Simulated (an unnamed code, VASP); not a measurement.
Pt3Br in VASP and in the unnamed code

```xyz
4
Lattice="0.0000 3.2431 3.2431 3.2431 0.0000 3.2431 3.2431 3.2431 0.0000" Properties=species:S:1:pos:R:3 pbc="T T T"
Pt    3.2431    3.2431    3.2431
Pt    1.6216    1.6216    1.6216
Pt    4.8647    4.8647    4.8647
Br    0.0000    0.0000    0.0000
```

Alike in both runs: task relaxation of cell and atoms; functional PBE; k mesh 12 × 12 × 12; occupations gaussian, width 0.1 eV; no spin polarisation.

|  | VASP | unnamed code |
| --- | --- | --- |
| version | VASP 6.6.1 | unnamed code |
| potentials or method | VASP PAW PBE potentials, release 64 (Pt, Br) | scalar-relativistic, plane waves, PAW |
| plane-wave cutoff (eV) | 500 | 420 |
| valence electrons in the cell | 37 | 61 |

VASP gave:

```
gap on the k mesh at the Fermi level, each at its own relaxed structure (eV)  : none
relaxed volume (Å³/atom)                                                      : 17.04
relaxed length of the cell vector where the two differ most in proportion (Å) : 4.585
```

Task: Estimate the unnamed code's values.

Result: gap on the k mesh at the Fermi level, each at its own relaxed structure (eV): none; relaxed volume (Å³/atom): 17.06; relaxed length of the cell vector where the two differ most in proportion (Å): 4.586.

A gap of «none» marks a metal or a gap that the smearing closes. VASP's potentials hold 37 valence electrons a cell and the unnamed code's 61, so a difference there can come from the potentials and not from the codes.

Spin-orbit coupling is off throughout.

Run times:

- unnamed code: 22 s of wall time on 1 thread of an Arm Neoverse V1, started by `dft run input.yaml --threads 1 --pin off --max-ram 2560MiB --backend cpu --events-out ev --progress --plain --runs-dir out`.

Each time is that of a single run on a shared host, so it is rough. The unnamed code's time covers its whole relaxation, of 2 steps. The unnamed code was a development build. These times show the scale of the cost.
